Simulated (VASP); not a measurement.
Write the native input for VASP 6.6.1 that does the following.

```yaml
Task: single point
Functional: PBE
Potentials_or_basis: VASP PAW PBE potentials, release 64 (Mg, O)
Cutoff: 520 eV
k_mesh: 1 × 1 × 1, shifted
Occupations: fermi-dirac, width 0.01 eV
Spin: no spin polarisation
Dipole_correction: no
Further_INCAR_settings: LREAL = Auto; ALGO = Normal; EDIFF = 1e-06; NBANDS = 89
```

The structure of Mg16O17 (a cell with a defect) lies in POSCAR:

```
Mg16O17
1.0
   -4.2543812300      4.2543812300      4.2543812300
    4.2543812300     -4.2543812300      4.2543812300
    4.2543812300      4.2543812300     -4.2543812300
Mg O
16 17
Direct
   -0.0092624515      0.0145647502      0.0150698766
   -0.0080274893      0.2496963583      0.7502060411
   -0.0066596053      0.4848054014      0.4852911360
   -0.0079503924      0.7496685952      0.2501886743
    0.2582054688      0.0145435956      0.7502123875
    0.2417829866      0.2490006050      0.4999741173
    0.2417281020      0.4993505248      0.2494303972
    0.2582350853      0.7496999746      0.0151246436
    0.4919971641     -0.0000626413      0.4997384778
    0.4920511085      0.2496596902      0.2502000743
    0.4920345373      0.4992630856      0.0004740995
    0.4920615683      0.7496714158      0.7501971092
    0.7425278388      0.0001204641      0.2509723371
    0.7424199500      0.2503698993      0.0006312316
    0.7258911068      0.4850258800      0.7502034556
    0.7258577295      0.7496774096      0.4852806762
   -0.0079563862     -0.0016311420      0.5014917293
   -0.0080257265      0.2496237273      0.2501371980
   -0.0078825799      0.5010438380     -0.0011042734
    0.0893480108      0.7496031332      0.7502143855
    0.2407563978     -0.0016502987      0.2475771312
    0.2407440576      0.2470676564     -0.0010986322
    0.2483888826      0.4902998550      0.7502003999
    0.2483852393      0.7496693003      0.4907231833
    0.5078478827      0.0091512720      0.0096619221
    0.4919586156      0.2498310430      0.7501969916
    0.4762379981      0.4902888075      0.4908602185
    0.4920538115      0.7496819931      0.2502430888
    0.7355583176      0.0090826369      0.7501933483
    0.7434236212      0.2523517386      0.5015112386
    0.7433495799      0.5009789637      0.2528012752
    0.7356108517      0.7496650694      0.0095555612
    0.8949760950      0.7497939953      0.7501875896
```

These files were run (other wordings do the same):

INCAR

```
SYSTEM = Mg16O17
PREC = Accurate
ENCUT = 520
EDIFF = 1E-6
ISMEAR = -1
SIGMA = 0.01
LREAL = Auto
LASPH = .TRUE.
NELM = 120
ALGO = Normal
ISIF = 2
LWAVE = .FALSE.
LCHARG = .FALSE.
GGA = PE
NBANDS = 89
GGA_COMPAT = .FALSE.
```

KPOINTS

```
Automatic mesh
0
Gamma
  1 1 1
  0.25 0.25 0.25
```

Potentials or basis: VASP PAW PBE potentials, release 64 (Mg, O).

Command:

```sh
$ cat potpaw_PBE.64/Mg/POTCAR potpaw_PBE.64/O/POTCAR > POTCAR
$ mpirun -np 1 vasp_std > vasp.out
```

It gave:

| Item | Value |
| --- | --- |
| Pressure | 6.5 GPa |
| Largest force | 0.265 eV/Å |
| Band gap on the k mesh | 5.40 eV |

Caveat: the k points lie up to 1.04 Å⁻¹ apart.

Run time: 2.6 min on 1 thread of Intel(R) Xeon(R) Processor (Emerald Rapids), on a shared host, peak memory 0.4 GiB.
